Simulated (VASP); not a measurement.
Set up this calculation in VASP 6.6.1, as the native input.

- Task: single point
- Functional: PBE
- Potentials or basis: VASP PAW PBE potentials, release 64 (Ti_sv, H)
- Cutoff: 500 eV
- k mesh: 4 × 4 × 4
- Occupations: gaussian, width 0.1 eV
- Spin: no spin polarisation
- Dipole correction: no
- Further INCAR settings: ALGO = Normal; EDIFF = 1e-06; NBANDS = 34

The structure of Ti2H lies in POSCAR:

```
Ti2H
1.0
    4.3868839900      0.0000000000      0.0000000000
    0.0000000000      3.5136274800      2.3003161500
    0.0000000000     -3.5136274800      2.3003161500
Ti H
4 2
Direct
    0.7279488900      0.8155191400      0.3514322000
    0.2720511100      0.3514322000      0.8155191400
    0.7279488900      0.3514322000      0.8155191400
    0.2720511100      0.8155191400      0.3514322000
    0.5000000000      0.4393124800      0.6258472200
    0.5000000000      0.6258472200      0.4393124800
```

The cell was built from a structure type or drawn by symmetry, and may not be a known phase.

One way to write it, as run:

INCAR

```
ALGO = Normal
EDIFF = 1E-6
ENCUT = 500
GGA = PE
GGA_COMPAT = False
ISIF = 2
ISMEAR = 0
LASPH = True
LCHARG = False
LREAL = False
LWAVE = False
NBANDS = 34
NELM = 120
PREC = Accurate
SIGMA = 0.1
```

KPOINTS

```
k-points
0
Gamma
  4 4 4
```

Potentials or basis: VASP PAW PBE potentials, release 64 (Ti_sv, H).

The run is started by

```console
$ cat potpaw_PBE.64/Ti_sv/POTCAR potpaw_PBE.64/H/POTCAR > POTCAR
$ mpirun -np 1 vasp_std > vasp.out
```

Results of the run:

| Item | Value |
| --- | --- |
| Pressure | 55.2 GPa |
| Largest force | 7.889 eV/Å |
| Band gap on the k mesh | zero (bands 25 and 26 overlap by 0.86 eV) |

Caveat: the k points lie up to 0.41 Å⁻¹ apart, too coarse for converged energies and pressures of a metal; forces of over 1 eV/Å act on the atoms, so gaps and moduli don't describe the material at rest.

Run time: 36 s on 1 thread of Intel(R) Xeon(R) Platinum 8124M CPU @ 3.00GHz (Skylake/Cascade Lake), with other jobs on the host, peak memory 0.19 GiB.
